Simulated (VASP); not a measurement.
Wanted: the native input for a VASP 6.6.1 run.

```
Task                   : single point
Functional             : PBE
Potentials or basis    : VASP PAW PBE potentials, release 64 (Zr_sv, B, C)
Cutoff                 : 600 eV
k mesh                 : 10 × 10 × 10
Occupations            : gaussian, width 0.1 eV
Spin                   : no spin polarisation
Dipole correction      : no
Further INCAR settings : ALGO = Normal; EDIFF = 1e-06; NBANDS = 25
```

The structure of ZrB4C2 lies in POSCAR:

```
ZrB4C2
1.0
    0.0000000000      3.4941799192      3.4941799192
    3.4941799192      0.0000000000      3.4941799192
    3.4941799192      3.4941799192      0.0000000000
Zr B C
1 4 2
Direct
    0.0000000000      0.0000000000      0.0000000000
    0.6237895617      0.1286313149      0.6237895617
    0.6237895617      0.6237895617      0.6237895617
    0.1286313149      0.6237895617      0.6237895617
    0.6237895617      0.6237895617      0.1286313149
    0.5000000000      0.5000000000      0.5000000000
    0.7500000000      0.7500000000      0.7500000000
```

One way to write it, as run:

INCAR

```
SYSTEM = ZrB4C2
ALGO = Normal
EDIFF = 1E-6
ENCUT = 600
GGA = PE
GGA_COMPAT = .False.
ISIF = 2
ISMEAR = 0
LASPH = .True.
LCHARG = .False.
LREAL = .False.
LWAVE = .False.
NBANDS = 25
NELM = 120
PREC = Accurate
SIGMA = 0.1
```

KPOINTS

```
k-points
0
Gamma
  10 10 10
  0 0 0
```

Potentials or basis: VASP PAW PBE potentials, release 64 (Zr_sv, B, C).

Launch:

```sh
$ cat potpaw_PBE.64/Zr_sv/POTCAR potpaw_PBE.64/B/POTCAR potpaw_PBE.64/C/POTCAR > POTCAR
$ mpirun -np 1 vasp_std > vasp.out
```

Results of the run:

- Pressure: -0.1 GPa
- Band gap on the k mesh: zero (bands 16 and 17 overlap by 0.55 eV)

Run time: 2.7 min on 1 thread of Intel(R) Xeon(R) Processor (Emerald Rapids), on a shared host, peak memory 0.31 GiB.
